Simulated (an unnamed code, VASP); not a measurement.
**One calculation of In3Sb, two programs**

INCAR

```
SYSTEM = In3Sb
  ALGO = Fast
  EDIFF = 1E-6
  ENCUT = 520
  GGA = PS
  ISIF = 2
  ISMEAR = 0
  LASPH = .True.
  LCHARG = .False.
  LREAL = .False.
  LWAVE = .False.
  NBANDS = 30
  NELM = 80
  PREC = Accurate
  SIGMA = 0.1
```

KPOINTS

```
k-points
0
Gamma
  6 6 6
  0 0 0
```

File POSCAR:

```
In3Sb
1.0
    4.8969391272     -0.0751813922     -0.0345111175
   -0.0751813922      4.8059213716      0.0455972522
   -0.0345111175      0.0455972522      4.7934012415
In Sb
3 1
Direct
    0.4788969500      0.5217821267      0.0252955946
    0.5199644772     -0.0153039979      0.4810802604
   -0.0029877162      0.5010716015      0.4953692145
    0.0046760719     -0.0019076515     -0.0200878749
```

Input for the unnamed code:

```yaml
crystal:
  lattice:
    - [4.8969391272, -0.0751813922, -0.0345111175]
    - [-0.0751813922, 4.8059213716, 0.0455972522]
    - [-0.0345111175, 0.0455972522, 4.7934012415]
  atoms:
    - { symbol: In, position: [0.47889695, 0.5217821267, 0.0252955946] }
    - { symbol: In, position: [0.5199644772, -0.0153039979, 0.4810802604] }
    - { symbol: In, position: [-0.0029877162, 0.5010716015, 0.4953692145] }
    - { symbol: Sb, position: [0.0046760719, -0.0019076515, -0.0200878749] }
basis:
  ecutwfc: 420
kpoints:
  mp_grid: { grid: [6, 6, 6] }
hamiltonian:
  xc: pbesol
scf:
  occupations: { method: gaussian, width: 0.1 }
output:
  forces: true
  stress: true
  eigenvalues: true
```

Change from the starting cell: all atoms moved at random (sigma 0.07 Å), cell strained at random (1 %).

Alike in both runs: task single point; functional PBEsol; k mesh 6 × 6 × 6; occupations gaussian, width 0.1 eV; no spin polarisation.

|  | VASP | unnamed code |
| --- | --- | --- |
| version | VASP 6.6.1 | unnamed code |
| potentials or method | VASP PAW PBE potentials, release 64 (In_d, Sb) | scalar-relativistic, plane waves, PAW |
| plane-wave cutoff (eV) | 520 | 420 |
| valence electrons in the cell | 44 | 54 |

```csv
,VASP,unnamed code,unnamed code less VASP
gap on the k mesh at the Fermi level (eV),none,none,-
pressure (GPa),-2.2,-2.2,+0.04
"traceless stress, the component that is largest in VASP (GPa)",0.25,0.25,-0.002
rms of the force components (eV/Å),0.133,0.133,-0.0001
```

VASP's potentials were made for PBE, not for PBEsol. Atom by atom the forces differ by 0.001 eV/Å (rms over components). A gap of «none» marks a metal or a gap that the smearing closes. VASP's potentials hold 44 valence electrons a cell and the unnamed code's 54, so a difference there can come from the potentials and not from the codes.

Neither program's run includes spin-orbit coupling.

Cost of the runs:

- unnamed code: 40 s of wall time on 1 thread of an Intel Xeon at 2.7 GHz, started by `dft run input.yaml --threads 1 --pin off --max-ram 2560MiB --backend cpu --events-out ev --progress --plain --runs-dir out`.

Each run was timed once on a shared host, so it is rough. A time includes anything else that the run computed. The unnamed code was a development build.
